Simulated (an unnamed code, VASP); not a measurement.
# Al3BSb2 in VASP and in the unnamed code

File INCAR:

```
SYSTEM = Al3BSb2
ALGO = Normal
EDIFF = 1E-7
EDIFFG = -0.08
ENCUT = 500
GGA = PE
GGA_COMPAT = .FALSE.
IBRION = 2
ISIF = 3
ISMEAR = 0
LASPH = .TRUE.
LCHARG = .FALSE.
LREAL = .FALSE.
LWAVE = .FALSE.
NELM = 120
NELMIN = 4
NSW = 36
PREC = Accurate
SIGMA = 0.2
```

KPOINTS

```
k-points
0
G
  4 4 2
  0 0 0
```

POSCAR

```
Al3BSb2
1.0
    4.6550913800      0.0000000000      0.0000000000
   -2.3275456900      4.0314273900      0.0000000000
    0.0000000000      0.0000000000      7.4397364400
Al B Sb
3 1 2
Direct
    0.0000000000      0.0000000000      0.2024961500
    0.0000000000      0.0000000000      0.7975038500
    0.0000000000      0.0000000000      0.5000000000
    0.0000000000      0.0000000000      0.0000000000
    0.3333333300      0.6666666700      0.5000000000
    0.6666666700      0.3333333300      0.5000000000
```

Input for the unnamed code:

```yaml
crystal:
  lattice:
    - [4.65509138, 0.0, 0.0]
    - [-2.32754569, 4.03142739, 0.0]
    - [0.0, 0.0, 7.43973644]
  atoms:
    - { symbol: Al, position: [0.0, 0.0, 0.20249615] }
    - { symbol: Al, position: [0.0, 0.0, 0.79750385] }
    - { symbol: Al, position: [0.0, 0.0, 0.5] }
    - { symbol: B, position: [0.0, 0.0, 0.0] }
    - { symbol: Sb, position: [0.33333333, 0.66666667, 0.5] }
    - { symbol: Sb, position: [0.66666667, 0.33333333, 0.5] }
basis:
  ecutwfc: 420
kpoints:
  mp_grid: { grid: [4, 4, 2] }
hamiltonian:
  xc: pbe
scf:
  occupations: { method: gaussian, width: 0.2 }
  lower_state_search: "off"
output:
  forces: true
  stress: true
  eigenvalues: true
relax:
  adjacent_minimum: "off"
  f_tol: 0.08
  max_steps: 16
  cell: { stress_tol: 0.8 }
```

Alike in both runs: task relaxation of cell and atoms; functional PBE; k mesh 4 × 4 × 2; occupations gaussian, width 0.2 eV; no spin polarisation.

|  | VASP | unnamed code |
| --- | --- | --- |
| version | VASP 6.6.1 | unnamed code |
| potentials or method | VASP PAW PBE potentials, release 64 (Al, B, Sb), cutoff 500 eV | scalar-relativistic, plane waves, PAW |
| valence electrons in the cell | 22 | 42 |

|  | VASP | unnamed code | unnamed code less VASP |
| --- | --- | --- | --- |
| gap on the k mesh at the Fermi level, each at its own relaxed structure (eV) | none | none | - |
| relaxed volume (Å³/atom) | 35.49 | 35.40 | -0.089 |
| relaxed cell length with the largest relative difference (Å) | 5.253 | 5.249 | -0.0046 |

A gap of «none» marks a metal or a gap that the smearing closes. VASP's potentials hold 22 valence electrons a cell and the unnamed code's 42, so a difference there can come from the potentials and not from the codes.

The k mesh is coarse, so the values compare programs but aren't converged. Neither program's run includes spin-orbit coupling. Noted on VASP's run: the volume moved by over 15 %.

Time and hardware:

|  | VASP | unnamed code |
| --- | --- | --- |
| wall time | not given | 8.7 s |
| run on | 1 core | 1 thread |
| processor | AMD EPYC 9R45 (Zen 5) | AMD EPYC 9R45 (Zen 5) |
| launch command | `mpirun -np 1 vasp_std > vasp.out` | `dft run input.yaml --threads 1 --pin off --max-ram 2560MiB --backend cpu --events-out ev --progress --plain --runs-dir out` |

Each time is that of a single run on a host shared with other jobs, which can slow it. The unnamed code's time covers its whole relaxation, of 9 steps. The unnamed code was a development build.
